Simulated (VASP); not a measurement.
Crystal: TaTi.

```
CELL_PARAMETERS angstrom
1.63288 -2.29749 0.00000
1.63288 2.29749 0.00000
0.00000 0.00000 4.68413
ATOMIC_POSITIONS crystal
Ti 0.50000 0.50000 0.50000
Ta 0.00000 0.00000 0.00000
```

```yaml
Program: VASP 6.6.1
Task: relaxation of cell and atoms
Functional: PBEsol
Potentials_or_basis: VASP PAW PBE potentials, release 64 (Ti_sv, Ta_pv)
Cutoff: 500 eV
k_mesh: 10 × 10 × 6
Occupations: fermi-dirac, width 0.1 eV
Spin: no spin polarisation
```

At the start: pressure -4.2 GPa; volume 17.57 Å³/atom.

Task: Where does the relaxation end?

Result: Over 6 steps the energy falls by 7.8 meV/atom and the volume is 17.07 Å³/atom (-2.9 %); space group Cmmm (No. 65, to 0.1 Å) before and after.

The path:
| step | energy change (eV) | largest force (eV/Å) | pressure (GPa) | volume (Å³) |
| --- | --- | --- | --- | --- |
| 1 | 0.0000 | 0.0000 | -4.23 | 35.15 |
| 2 | 0.0119 | 0.0000 | 6.67 | 32.84 |
| 3 | -0.0140 | 0.0000 | 0.08 | 34.15 |
| 4 | -0.0140 | 0.0000 | 0.17 | 34.13 |
| 5 | -0.0152 | 0.0000 | 0.11 | 34.13 |
| 6 | -0.0155 | 0.0000 | 0.06 | 34.13 |

Final structure:
```
Ti Ta
1.0
     1.61760   -2.29822    0.00000
     1.61760    2.29822    0.00000
     0.00000    0.00000    4.59074
Ti Ta
1 1
Direct
  0.50000 0.50000 0.50000
  0.00000 0.00000 0.00000
```

Caveat: the PAW data sets were made with another functional, which shifts forces and pressure a little.

Run time: the PBEsol cell relaxation behind this (2 atoms in its input) needed 3.5 min on one MPI rank of Intel Xeon (Emerald Rapids). Command: `mpirun -np 1 vasp_std > vasp.out`. The host was shared with other jobs.
